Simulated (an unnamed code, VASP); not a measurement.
# Two plane-wave programs on Mg2SO

The input POSCAR:

```
Mg2SO
1.0
    3.4083939418      0.0000000000      0.0000000000
    0.0000000000      3.4083939418      0.0000000000
    0.0000000000      0.0000000000      4.7335041862
O Mg S
1 2 1
Direct
    0.0000000000      0.0000000000      0.0000000000
    0.0000000000      0.0000000000      0.5000000000
    0.5000000000      0.5000000000      0.0000000000
    0.5000000000      0.5000000000      0.5000000000
```

File INCAR.step1:

```
ALGO = Normal ; EDIFF = 1E-5
ENCUT = 520 ; GGA = PE
ISIF = 2 ; ISMEAR = 0
LASPH = True ; LREAL = False
LWAVE = True ; NBANDS = 16
NELM = 80 ; PREC = Accurate
SIGMA = 0.01
```

The input INCAR.step2:

```
ALGO = Normal ; EDIFF = 1E-6
ENCUT = 520 ; GGA = PE
HFSCREEN = 0.2079 ; ISIF = 2
ISMEAR = 0 ; ISTART = 1
LASPH = True ; LCHARG = True
LELF = True ; LHFCALC = True
LREAL = False ; LVHAR = True
LWAVE = False ; NBANDS = 16
NELM = 80 ; PREC = Accurate
PRECFOCK = Normal ; SIGMA = 0.01
```

KPOINTS

```
k-points
0
Gamma
  6 6 4
```

Input for the unnamed code:

```yaml
crystal:
  lattice:
    - [3.4083939418, 0.0, 0.0]
    - [0.0, 3.4083939418, 0.0]
    - [0.0, 0.0, 4.7335041862]
  atoms:
    - { symbol: O, position: [0.0, 0.0, 0.0] }
    - { symbol: Mg, position: [0.0, 0.0, 0.5] }
    - { symbol: S, position: [0.5, 0.5, 0.5] }
    - { symbol: Mg, position: [0.5, 0.5, 0.0] }
kpoints:
  mp_grid: { grid: [6, 6, 4] }
  band_path:
    path:
      - [0.0, 0.0, 0.0]
      - [0.0, 0.5, 0.0]
      - [0.5, 0.5, 0.0]
      - [0.0, 0.0, 0.5]
      - [0.0, 0.5, 0.5]
      - [0.5, 0.5, 0.5]
    npoints: 1
hamiltonian:
  xc: hse06
scf:
  occupations: { method: fixed }
  n_extra_bands: 5
output:
  forces: true
  stress: true
  eigenvalues: true
  write_density: true
  write_potential: true
  elf: true
  volumetric_format: npy
```

Change from the starting cell: uniaxial_z strain -0.6%.

Alike in both runs: task single point; functional HSE06; k mesh 6 × 6 × 4; no spin polarisation.

|  | VASP | unnamed code |
| --- | --- | --- |
| version | VASP 6.6.1 | unnamed code |
| potentials or method | VASP PAW PBE potentials, release 64 (O, Mg, S) | plane waves, PAW |
| plane-wave cutoff (eV) | 520 | 420 |
| occupations | gaussian, width 0.01 eV | fixed |
| valence electrons in the cell | 16 | 32 |

The unnamed code gave:

```
gap on the k mesh at the Fermi level (eV) : 4.56
pressure (GPa)                            : 0.3
```

Estimate VASP's values.

gap on the k mesh at the Fermi level (eV): 4.52; pressure (GPa): 0.0.

VASP's potentials hold 16 valence electrons a cell and the unnamed code's 32, so a difference there can come from the potentials and not from the codes. The unnamed code's warnings: stress exchange threshold loose, stress scf threshold loose.

Cost of the runs:

- unnamed code: 51 s of wall time on 4 threads of an Arm Neoverse N1, started by `dft run input.yaml --threads 4 --pin off --max-ram 3686MiB --backend cpu --events-out ev --progress --plain --runs-dir out`.

Each time is that of a single run on a host shared with other jobs, which can slow it. A time includes anything else that the run computed. The unnamed code was a development build.
